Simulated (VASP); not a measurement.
# LiF (Fm-3m) in VASP: notebook, part 2 of 2

VASP 6.6.1. The steps go on from the part before.

## 4. Single point, PBE

INCAR

```
SYSTEM = LiF
PREC = Accurate ; ENCUT = 750
EDIFF = 1E-6 ; ISMEAR = 0
SIGMA = 0.1 ; LREAL = .FALSE.
LASPH = .TRUE. ; NELM = 120
ALGO = Normal ; ISIF = 2
LWAVE = .FALSE. ; LCHARG = .FALSE.
GGA = PE ; NBANDS = 18
GGA_COMPAT = .FALSE.
```

KPOINTS

```
regular mesh
0
G
  6 6 4
  0 0 0
```

POSCAR

```
LiF
1.0
    2.8758975136      0.0000000000      0.0000000000
    0.0000000000      2.8758975136      0.0000000000
    0.0000000000      0.0000000000      4.0671332903
Li F
2 2
Direct
    0.0000000000      0.0000000000      0.0000000000
    0.5000000000      0.5000000000      0.5000000000
    0.5000000000      0.5000000000      0.0000000000
    0.0000000000      0.0000000000      0.5000000000
```

Potentials or basis: VASP PAW PBE potentials, release 64 (Li_sv, F).

Command:

```
> cat potpaw_PBE.64/Li_sv/POTCAR potpaw_PBE.64/F/POTCAR > POTCAR
> mpirun -np 1 vasp_std > vasp.out
```

OUTCAR:

```text
SYSTEM = LiF
   PREC = Accurate
   ENCUT = 750
   EDIFF = 1E-6
   ISMEAR = 0
   LREAL = .FALSE.
   LASPH = .TRUE.
   NELM = 120
   ISIF = 2
   GGA = PE

 ion  position               nearest neighbor table
   1  0.000  0.000  0.000-   3 2.03   3 2.03   3 2.03   3 2.03   4 2.03   4 2.03
   2  0.500  0.500  0.500-   4 2.03   4 2.03   4 2.03   4 2.03   3 2.03   3 2.03
   3  0.500  0.500  0.000-   1 2.03   1 2.03   1 2.03   1 2.03   2 2.03   2 2.03
   4  0.000  0.000  0.500-   2 2.03   2 2.03   2 2.03   2 2.03   1 2.03   1 2.03

  LATTYP: Found a simple tetragonal cell.
 ALAT       =     2.8758975136
 C/A-ratio  =     1.4142135702

  Lattice vectors:

 A1 = (   2.8758975136,   0.0000000000,   0.0000000000)
 A2 = (   0.0000000000,   2.8758975136,   0.0000000000)
 A3 = (   0.0000000000,   0.0000000000,   4.0671332903)

Analysis of symmetry for initial positions (statically):
=====================================================================
 Subroutine PRICEL returns following result:

  LATTYP: Found a face centered cubic cell.
 ALAT       =     4.0671332790

  Lattice vectors:

 A1 = (  -1.4379487568,  -1.4379487568,  -2.0335666452)
 A2 = (   1.4379487568,  -1.4379487568,  -2.0335666452)
 A3 = (   0.0000000000,  -2.8758975136,  -0.0000000000)

   2 primitive cells build up your supercell.

 Routine SETGRP: Setting up the symmetry group for a
 simple tetragonal supercell.

 Subroutine GETGRP returns: Found 16 space group operations
 (whereof 16 operations were pure point group operations)
 out of a pool of 16 trial point group operations.

The static configuration has the point symmetry D_4h.

Analysis of symmetry for dynamics (positions and initial velocities):
=====================================================================
 Subroutine PRICEL returns following result:

  LATTYP: Found a face centered cubic cell.
 ALAT       =     4.0671332790

  Lattice vectors:

 A1 = (  -1.4379487568,  -1.4379487568,  -2.0335666452)
 A2 = (   1.4379487568,  -1.4379487568,  -2.0335666452)
 A3 = (   0.0000000000,  -2.8758975136,  -0.0000000000)

   2 primitive cells build up your supercell.

 Routine SETGRP: Setting up the symmetry group for a
 simple tetragonal supercell.

 Subroutine GETGRP returns: Found 16 space group operations
 (whereof 16 operations were pure point group operations)
 out of a pool of 16 trial point group operations.

The dynamic configuration has the point symmetry D_4h.

 Subroutine INISYM returns: Found 16 space group operations
 (whereof 16 operations are pure point group operations),
 and found     2 'primitive' translations

----------------------------------------------------------------------------------------

                                     Primitive cell

  volume of cell :      16.8192

  direct lattice vectors                    reciprocal lattice vectors
    -1.437948757 -1.437948757 -2.033566645    -0.347717537  0.000000000 -0.245873427
     1.437948757 -1.437948757 -2.033566645     0.347717537  0.000000000 -0.245873427
[... 36 lines left out ...]
 ===========================================

 Found     30 irreducible k-points:

 Following reciprocal coordinates:
            Coordinates               Weight
  0.000000  0.000000  0.000000      1.000000
  0.166667  0.000000  0.000000      4.000000
  0.333333  0.000000  0.000000      4.000000
  0.500000  0.000000  0.000000      2.000000
  0.166667  0.166667  0.000000      4.000000
  0.333333  0.166667  0.000000      8.000000
[... 16 lines left out ...]
  0.333333  0.000000  0.500000      4.000000
  0.500000  0.000000  0.500000      2.000000
 [... further k-points ...]
   k-points           NKPTS =     30   k-points in BZ     NKDIM =     30   number of bands    NBANDS=     18
   number of dos      NEDOS =    301   number of ions     NIONS =      4
   total plane-waves  NPLWV =  28224
   dimension x,y,z NGX =    28 NGY =   28 NGZ =   36
   dimension x,y,z NGXF=    56 NGYF=   56 NGZF=   72
   ions per type =               2   2
   NGX,Y,Z   is equivalent  to a cutoff of  16.19, 16.19, 14.72 a.u.
   NGXF,Y,Z  is equivalent  to a cutoff of  32.37, 32.37, 29.43 a.u.
 SYSTEM =  LiF
   PREC   = accura    normal or accurate (medium, high low for compatibility)
   ISTART =      0    job   : 0-new  1-cont  2-samecut
   ICHARG =      2    charge: 1-file 2-atom 10-const
   ISPIN  =      1    spin polarized calculation?
   LNONCOLLINEAR =      F non collinear calculations
   LSORBIT =      F    spin-orbit coupling
   LASPH  =      T    aspherical Exc in radial PAW
   ENCUT  =  750.0 eV  55.12 Ry    7.42 a.u.   6.42  6.42  9.08*2*pi/ulx,y,z
   NELM   =    120;   NELMIN=  2; NELMDL= -5     # of ELM steps
   EDIFF  = 0.1E-05   stopping-criterion for ELM
   LREAL  =      F    real-space projection
   EDIFFG = 0.1E-04   stopping-criterion for IOM
   NSW    =      0    number of steps for IOM
   IBRION =     -1    ionic relax: 0-MD 1-quasi-New 2-CG
   NFREE  =      0    steps in history (QN), initial steepest desc. (CG)
   ISIF   =      2    stress and relaxation
   ISYM   =      2    0-nonsym 1-usesym 2-fastsym
   POTIM  = 0.5000    time-step for ionic-motion
   TEBEG  =    0.0;   TEEND  =   0.0 temperature during run
   PSTRESS=    0.0 pullay stress
   NELECT =      20.0000    total number of electrons
   NUPDOWN=      -1.0000    fix difference up-down
   EMIN   =  10.00;   EMAX   =-10.00  energy-range for DOS
   EFERMI =   0.00;   METHOD = LEGACY
   ISMEAR =     0;   SIGMA  =   0.10  broadening in eV -4-tet -1-fermi 0-gaus
   EFERMI_NEDOS =   21; number of points for ismear=-14 and -15
   IALGO  =     38    algorithm
   IMIX   =      4    mixing-type and parameters
     AMIX     =   0.40;   BMIX     =  1.00
     AMIX_MAG =   1.60;   BMIX_MAG =  1.00
  volume/ion in A,a.u.               =       8.41        56.75
  Fermi-wavevector in a.u.,A,eV,Ry     =   1.376596  2.601389 25.783256  1.895016
  Thomas-Fermi vector in A             =   2.501826
   LORBIT       =      0    0 simple, 1 ext, 2 COOP (PROOUT), +10 PAW based schemes
   GGA     = PE    functional components
   LHFCALC =     F    Hartree Fock is set to
   AEXX    =    0.0000 exact exchange contribution
   IVDW    =     0    specifies the selected vdW correction
   LEPSILON=     F    determine dielectric tensor
   LRPA    =     F    only Hartree local field effects (RPA)
 non-spin polarized calculation
 Gauss-broadening in eV      SIGMA  =   0.10
  energy-cutoff  :      750.00
  volume of cell :       33.64
 maximum number of plane-waves:      1634
 NGX is ok and might be reduce to    28

 number of electron      19.9999980 magnetization

 Free energy of the ion-electron system (eV)
  ---------------------------------------------------
  ext. energy  EPLUGINS =         0.00000000
  ---------------------------------------------------
  free energy    TOTEN  =       -19.29030306 eV

  energy without entropy =      -19.29030306  energy(sigma->0) =      -19.29030306

 E-fermi :  -0.6300     XC(G=0):  -9.8440

 val. band max:       -1.2003418583   @ k =   0.0000   0.0000   0.0000
 cond. band min:       7.6252721442   @ k =   0.0000   0.0000   0.0000
 fundamental gap:      8.8256140025
 Fermi energy:        -0.6299915985

 k-point     1 :       0.0000    0.0000    0.0000
  band No.  band energies     occupation
      1     -42.1739      2.00000
      2     -42.1092      2.00000
      3     -21.0941      2.00000
      4     -20.4360      2.00000
      5      -4.0825      2.00000
      6      -2.1562      2.00000
[... 481 lines left out ...]
      5      -3.6339      2.00000
      6      -3.6339      2.00000
[... 10 lines left out ...]
     17      17.4694      0.00000
     18      17.4694      0.00000

 [... further k-points ...]

------------------------ aborting loop because EDIFF is reached ----------------------------------------

  FORCE on cell =-STRESS in cart. coord.  units (eV):
  Direction    XX          YY          ZZ          XY          YZ          ZX
  --------------------------------------------------------------------------------------
  -------------------------------------------------------------------------------------
  Total       -0.1451254     -0.1451254     -0.1442848      0.0000000      0.0000000      0.0000000
  in kB       -6.9122391     -6.9122391     -6.8722044      0.0000000      0.0000000      0.0000000
  external PRESSURE =      -6.8988942 kB  Pullay stress =       0.0000000 kB

 VOLUME and BASIS-vectors are now :
 -----------------------------------------------------------------------------
  energy-cutoff  :      750.00
  volume of cell :       33.64
      direct lattice vectors                 reciprocal lattice vectors
     2.875897514  0.000000000  0.000000000     0.347717537  0.000000000  0.000000000
     0.000000000  2.875897514  0.000000000     0.000000000  0.347717537  0.000000000
     0.000000000  0.000000000  4.067133290     0.000000000  0.000000000  0.245873427

 POSITION                                       TOTAL-FORCE (eV/Angst)
 -----------------------------------------------------------------------------------
      0.00000      0.00000      0.00000        -0.000000     -0.000000     -0.000000
      1.43795      1.43795      2.03357        -0.000000     -0.000000      0.000000
      1.43795      1.43795      0.00000         0.000000      0.000000     -0.000000
      0.00000      0.00000      2.03357        -0.000000     -0.000000     -0.000000
 -----------------------------------------------------------------------------------
    total drift:                                0.000000      0.000000      0.000000

  FREE ENERGIE OF THE ION-ELECTRON SYSTEM (eV)
  ---------------------------------------------------
  free  energy   TOTEN  =       -19.2903030626 eV

  energy  without entropy=      -19.2903030626  energy(sigma->0) =      -19.29030306
```

OSZICAR:

```text
N       E                     dE             d eps       ncg     rms          rms(c)
DAV:   1     0.129537296884E+03    0.12954E+03   -0.13088E+04  1080   0.154E+03
DAV:   2    -0.118019050197E+02   -0.14134E+03   -0.13829E+03  1278   0.329E+02
DAV:   3    -0.201603253577E+02   -0.83584E+01   -0.83011E+01  1768   0.628E+01
DAV:   4    -0.203075057006E+02   -0.14718E+00   -0.14681E+00  1384   0.829E+00
DAV:   5    -0.203095800828E+02   -0.20744E-02   -0.20739E-02  1314   0.834E-01    0.640E+00
DAV:   6    -0.192684058230E+02    0.10412E+01   -0.25760E+00  1116   0.131E+01    0.200E+00
DAV:   7    -0.192779754059E+02   -0.95696E-02   -0.64808E-02  1412   0.197E+00    0.128E+00
DAV:   8    -0.192904743966E+02   -0.12499E-01   -0.37604E-02  1356   0.201E+00    0.242E-01
DAV:   9    -0.192900137775E+02    0.46062E-03   -0.27031E-03  1320   0.515E-01    0.775E-02
DAV:  10    -0.192903251963E+02   -0.31142E-03   -0.59610E-04  1160   0.194E-01    0.555E-02
DAV:  11    -0.192903028642E+02    0.22332E-04   -0.65590E-05  1372   0.760E-02    0.626E-03
DAV:  12    -0.192903030626E+02   -0.19844E-06   -0.15529E-06  1242   0.125E-02
   1 F= -.19290303E+02 E0= -.19290303E+02  d E =-.195309E-16
```

stdout:

```text
POSCAR found type information on POSCAR LiF
 POSCAR found :  2 types and       4 ions
 scaLAPACK will be used
 LDA part: xc-table for (Slater+PW92), standard interpolation
 POSCAR, INCAR and KPOINTS ok, starting setup
 FFT: planning ... GRIDC
 FFT: planning ... GRID_SOFT
 FFT: planning ... GRID
 WAVECAR not read
 entering main loop
```

It took 14 s on 1 thread of Intel Xeon 8481C, shared host; peak memory 0.18 GiB.

Results:

```
Free energy            : -19.2903 eV
Pressure               : -0.7 GPa
Band gap on the k mesh : 8.83 eV
```
